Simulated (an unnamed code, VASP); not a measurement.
## Be2S5 in VASP and in the unnamed code

```
Be S
1.0
     6.93380    0.00000    0.00000
    -3.46690    6.00485    0.00000
     0.00000    0.00000    9.64625
Be S
4 10
Cartesian
  6.9338 0.0000 9.6196
  1.7326 3.0029 9.5804
  -1.7326 3.0029 9.5804
  0.0000 6.0038 9.5804
  -1.7343 5.0045 0.0051
  0.0000 2.0007 0.0051
  1.7343 5.0045 0.0051
  3.4669 2.0016 9.4614
  1.6232 3.0661 5.6236
  0.0000 2.1289 4.7328
  -1.6232 3.0661 5.6236
  0.0000 5.8776 5.6236
  -1.6232 4.9404 4.7328
  1.6232 4.9404 4.7328
```

Alike in both runs: task single point; functional PBE; k mesh 3 × 3 × 2; occupations gaussian, width 0.1 eV; no spin polarisation.

```csv
,VASP,unnamed code
version,VASP 6.6.1,unnamed code
potentials or method,"VASP PAW PBE potentials, release 64 (Be, S)","scalar-relativistic, plane waves, PAW"
plane-wave cutoff (eV),520,420
valence electrons in the cell,68,68
```

|  | VASP | unnamed code | unnamed code less VASP |
| --- | --- | --- | --- |
| gap on the k mesh at the Fermi level (eV) | 2.26 | 2.21 | -0.047 |
| least direct gap on the mesh (eV) | 2.49 | 2.44 | -0.047 |
| pressure (GPa) | -0.2 | 0.0 | +0.20 |
| traceless stress, the component that is largest in VASP (GPa) | 0.07 | 0.00 | -0.073 |
| rms of the force components (eV/Å) | 0.054 | 0.004 | -0.0499 |

Atom by atom the forces differ by 0.050 eV/Å (rms over components). With one functional, cell and mesh, what is left measures potentials, basis and numerics.

Cost of the runs:

|  | VASP | unnamed code |
| --- | --- | --- |
| wall time | not given | 3 s |
| run on | 1 core | 1 thread |
| processor | Intel Xeon 8259CL | AMD EPYC 9R45 (Zen 5) |
| launch command | `mpirun -np 1 vasp_std > vasp.out` | `dft run input.yaml --threads 1 --pin off --max-ram 2560MiB --backend cpu --events-out ev --progress --plain --runs-dir out` |

Each run was timed once on a host shared with other jobs, which can slow it. A time includes anything else that the run computed. The unnamed code was a development build.
